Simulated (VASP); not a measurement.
The system is RbHN2.

```
CELL_PARAMETERS angstrom
1.71901 2.97741 0.00000
-1.71901 2.97741 0.00000
-1.71901 0.99247 5.68225
ATOMIC_POSITIONS crystal
N 0.23610 0.52780 0.70830
N 0.76390 0.47220 0.29170
H 0.50000 0.00000 0.50000
Rb 0.00000 0.00000 0.00000
```

Base run:

```yaml
Program: VASP 6.6.1
Functional: PBE
Potentials_or_basis: VASP PAW PBE potentials, release 64 (N, H, Rb_sv)
Cutoff: 600 eV
k_mesh: 6 × 6 × 6
Occupations: gaussian, width 0.005 eV
Spin: no spin polarisation
```

Its results: band gap on the k mesh zero (bands 10 and 11 overlap by 0.50 eV); pressure -1.6 GPa; largest force 2.277 eV/Å.

Problem. The run is repeated on the same cell with these changes: occupations from gaussian, width 0.005 eV to fermi-dirac, width 0.1 eV. What comes out?

Solution. Band gap on the k mesh zero (bands 10 and 11 overlap by 0.50 eV); pressure -1.0 GPa; largest force 2.278 eV/Å.

Caveats: forces of over 1 eV/Å act on the atoms, so gaps and moduli don't describe the material at rest; the stress differs along the axes, from -7 to 1 GPa (at least some runs); the stress differs along the axes, from -5 to 1 GPa (at least some runs).

Timing: of two timed runs behind this (PBE single point; inputs of 4 atoms), the shorter needed 30 s of wall time and the longer 33 s, on one MPI rank of Intel Xeon (Emerald Rapids) or Intel Xeon 8481C. Launch command: `mpirun -np 1 vasp_std > vasp.out`. The hosts were shared with other jobs, which can slow a run.
